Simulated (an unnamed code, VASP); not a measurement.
## One calculation of W, two programs

INCAR

```
PREC     = Accurate       # precision mode
ENCUT    = 520            # plane-wave cutoff, eV
EDIFF    = 1E-7           # SCF threshold, eV
ISMEAR   = 0              # smearing method
SIGMA    = 0.15           # smearing width, eV
LREAL    = F              # projectors in reciprocal space
LASPH    = T              # aspherical terms in the spheres
NELM     = 60             # most SCF steps
ALGO     = Fast           # electronic algorithm
ISIF     = 2              # what is computed and relaxed
LWAVE    = F              # write WAVECAR
LCHARG   = T              # write CHGCAR
LELF     = T              # ELF
LVHAR    = T            
NBANDS   = 13             # bands
```

Contents of KPOINTS:

```
regular mesh
0
Gamma
  20 20 20
```

The input POSCAR:

```
W
1.0
   -1.6726688371      1.5994395929      1.5994395929
    1.5994395929     -1.6726688371      1.5994395929
    1.5994395929      1.5994395929     -1.6726688371
W
1
Direct
    0.0000000000      0.0000000000      0.0000000000
```

Input for the unnamed code:

```yaml
crystal:
  lattice:
    - [-1.6726688371, 1.5994395929, 1.5994395929]
    - [1.5994395929, -1.6726688371, 1.5994395929]
    - [1.5994395929, 1.5994395929, -1.6726688371]
  atoms:
    - { symbol: W, position: [0.0, 0.0, 0.0] }
basis:
  ecutwfc: 420
kpoints:
  mp_grid: { grid: [20, 20, 20] }
hamiltonian:
  xc: lda
  pseudopotentials: { kind: paw, paw: { folder: soft_1 } }
scf:
  occupations: { method: gaussian, width: 0.15 }
output:
  forces: true
  stress: true
  eigenvalues: true
```

Change from the starting cell: equal engineering shear yz, xz and xy -0.0467, equal normal strain along x, y and z +0.0200.

Alike in both runs: task single point; functional LDA; k mesh 20 × 20 × 20; occupations gaussian, width 0.15 eV; no spin polarisation.

|  | VASP | unnamed code |
| --- | --- | --- |
| version | VASP 6.6.1 | unnamed code |
| potentials or method | VASP PAW LDA potentials, release 64 (W_sv) | scalar-relativistic, plane waves, PAW |
| plane-wave cutoff (eV) | 520 | 420 |
| valence electrons in the cell | 14 | 14 |

```csv
,VASP,unnamed code,unnamed code less VASP
gap on the k mesh at the Fermi level (eV),none,none,-
pressure (GPa),-14.7,-16.2,-1.52
"traceless stress, the component that is largest in VASP (GPa)",6.97,6.81,-0.153
```

The unnamed code warns that its potentials were made for another functional, while VASP's fit it. LDA's correlation is that of Perdew and Zunger in VASP and of Perdew and Wang (1992) in the unnamed code. A gap of «none» marks a metal or a gap that the smearing closes.

Spin-orbit coupling is off throughout.

Run times:

- unnamed code: 9.1 s of wall time on 1 thread of an Arm Neoverse V1, started by `dft run input.yaml --threads 1 --pin off --max-ram 2048MiB --backend cpu --events-out ev --progress --plain --runs-dir out`.

Each run was timed once on a shared host, so it is rough. A run may also have computed things that aren't shown. The unnamed code was a development build.
